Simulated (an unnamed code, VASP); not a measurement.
CsTiAlO4: VASP beside the unnamed code

POSCAR

```
CsTiAlO4
1.0
   -2.9108200000      4.5810120000      5.0722440000
    2.9108200000     -4.5810120000      5.0722440000
    2.9108200000      4.5810120000     -5.0722440000
Cs Ti Al O
2 2 2 8
Direct
    0.4515070000      0.9515070000      0.5000000000
    0.0483340000      0.0483340000      0.0000000000
    0.4693010000      0.6685475000      0.8007535000
    0.8677940000      0.6685475000      0.1992465000
    0.6426880000      0.3307850000      0.3119030000
    0.0188820000      0.3307850000      0.6880970000
    0.0192810000      0.4965650000      0.0120170000
    0.0192810000      0.0072640000      0.5227160000
    0.4845480000      0.4965650000      0.4772840000
    0.4845480000      0.0072640000      0.9879830000
    0.7477040000      0.4967635000      0.2509405000
    0.2458230000      0.4967635000      0.7490595000
    0.8249260000      0.3249260000      0.5000000000
    0.6753860000      0.6753860000      0.0000000000
```

INCAR.step1

```
  PREC = Accurate
  ENCUT = 520
  ISMEAR = -1
  SIGMA = 0.02
  LREAL = F
  LASPH = T
  NELM = 100
  NBANDS = 61
  GGA = PE
  ALGO = Normal
  EDIFF = 1E-4
  LWAVE = T
  LCHARG = F
```

INCAR.step2

```
  PREC = Accurate
  ENCUT = 520
  EDIFF = 1E-8
  ISMEAR = -1
  SIGMA = 0.02
  LREAL = F
  LASPH = T
  NELM = 100
  ALGO = Normal
  ISIF = 2
  LWAVE = F
  LCHARG = F
  METAGGA = R2SCAN
  LMIXTAU = T
  LEFG = T
  NBANDS = 61
  ISTART = 1
```

File KPOINTS:

```
regular mesh
0
Gamma
  5 5 5
```

Input for the unnamed code:

```yaml
crystal:
  lattice:
    - [-2.91082, 4.581012, 5.072244]
    - [2.91082, -4.581012, 5.072244]
    - [2.91082, 4.581012, -5.072244]
  atoms:
    - { symbol: Cs, position: [0.451507, 0.951507, 0.5] }
    - { symbol: Cs, position: [0.048334, 0.048334, 0.0] }
    - { symbol: Ti, position: [0.469301, 0.6685475, 0.8007535] }
    - { symbol: Ti, position: [0.867794, 0.6685475, 0.1992465] }
    - { symbol: Al, position: [0.642688, 0.330785, 0.311903] }
    - { symbol: Al, position: [0.018882, 0.330785, 0.688097] }
    - { symbol: O, position: [0.019281, 0.496565, 0.012017] }
    - { symbol: O, position: [0.019281, 0.007264, 0.522716] }
    - { symbol: O, position: [0.484548, 0.496565, 0.477284] }
    - { symbol: O, position: [0.484548, 0.007264, 0.987983] }
    - { symbol: O, position: [0.747704, 0.4967635, 0.2509405] }
    - { symbol: O, position: [0.245823, 0.4967635, 0.7490595] }
    - { symbol: O, position: [0.824926, 0.324926, 0.5] }
    - { symbol: O, position: [0.675386, 0.675386, 0.0] }
kpoints:
  mp_grid: { grid: [5, 5, 5] }
scf:
  occupations: { method: fermi_dirac, width: 0.02 }
hamiltonian:
  xc: r2scan
  pseudopotentials: { kind: paw }
output:
  forces: true
  stress: true
  populations: true
  efg:
    quadrupole_moments_barn: { Cs: -0.00343, Ti: 0.247, Al: 0.1466, O: -0.02558 }
    contact_densities: true
```

Alike in both runs: task electric field gradients; functional r2SCAN; k mesh 5 × 5 × 5; occupations fermi-dirac, width 0.02 eV; no spin polarisation.

|  | VASP | unnamed code |
| --- | --- | --- |
| version | VASP 6.6.1 | unnamed code |
| potentials or method | VASP PAW PBE potentials, release 64 (Cs_sv, Ti_sv, Al, O) | plane-wave PAW, scalar-relativistic |
| plane-wave cutoff (eV) | 520 | 500 |
| valence electrons in the cell | 96 | 96 |

VASP gave:

```
gap on the k mesh at the Fermi level (eV)                     : 4.42
pressure (GPa)                                                : -2.4
traceless stress, the component that is largest in VASP (GPa) : 0.28
rms of the force components (eV/Å)                            : 0.068
size of Vzz on the site where it differs most (V/Å²)          : 37.7
```

Task: What did the unnamed code give for the same quantities?

Result: gap on the k mesh at the Fermi level (eV): 4.42; pressure (GPa): -2.7; traceless stress, the component that is largest in VASP (GPa): 0.29; rms of the force components (eV/Å): 0.088; size of Vzz on the site where it differs most (V/Å²): 43.0.

VASP's potentials were made for PBE, not for r2SCAN. Atom by atom the forces differ by 0.047 eV/Å (rms over components).

Spin-orbit coupling is off throughout.

Run times:

- unnamed code: 163 s of wall time on 1 thread of an Arm Neoverse V1, started by `dft run input.yaml --threads 1 --pin off --max-ram 2560MiB --backend cpu --events-out ev --progress --plain --runs-dir out`.

Each time is that of a single run on a shared host, so it is rough. A time includes anything else that the run computed. The unnamed code was a development build. These times show the scale of the cost.
